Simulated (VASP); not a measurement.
**Te2PtW: single point with PBE+D3(BJ)**

The system is Te2PtW, a slab with vacuum.

```
CELL_PARAMETERS angstrom
3.45401 0.00000 0.00000
-1.72700 2.99126 0.00000
0.00000 0.00000 19.25887
ATOMIC_POSITIONS crystal
W 0.00000 0.00000 0.30528
Te 0.33333 0.66667 0.40287
Te 0.66667 0.33333 0.20770
Pt 0.66667 0.83333 0.52049
```

| Property | Result |
| --- | --- |
| Program | VASP 6.6.1 |
| Task | single point |
| Functional | PBE |
| Dispersion | D3(BJ) |
| Potentials or basis | VASP PAW PBE potentials, release 64 (W_sv, Te, Pt) |
| Cutoff | 400 eV |
| k mesh | 9 × 9 × 1 |
| Occupations | gaussian, width 0.1 eV |
| Spin | collinear spin |
| Starting moments | [0.0, 0.0, 0.0, 2.0] μB |

```
Largest force                                         : 0.282 eV/Å
Band gap on the k mesh                                : zero (filled and empty bands overlap)
Net moment                                            : 0.00 μB per cell
Valence electrons inside the program's atomic spheres : W 11.93; Te 3.42, 3.43; Pt 8.94
Dispersion energy per atom                            : -0.443 eV
```

Forces on the atoms (eV/Å):
```
W    0.004  0.003 -0.171
Te  -0.241 -0.139  0.047
Te   0.074  0.043  0.134
Pt   0.162  0.094 -0.010
```

Levels at points of the mesh, in eV from the Fermi level:
Spin up:
```csv
k point,band 14,band 15,band 16,band 17,band 18,band 19,band 20,band 21,band 22,band 23
"(0.00, 0.00, 0.00)",-1.69,-1.21,-1.21,-0.66,-0.64,-0.16,1.40,1.44,3.31,3.70
```
Spin down:
| k point | band 16 | band 17 | band 18 | band 19 | band 20 | band 21 |
| --- | --- | --- | --- | --- | --- | --- |
| (0.00, 0.00, 0.00) | -1.21 | -0.66 | -0.64 | -0.16 | 1.40 | 1.44 |

Run time: 8.7 min on 1 thread of Oxide Virtual Turin-like Processor, on a shared host, peak memory 0.39 GiB.

Caveat: spin-orbit coupling is left out, which moves the levels of the heavy elements.
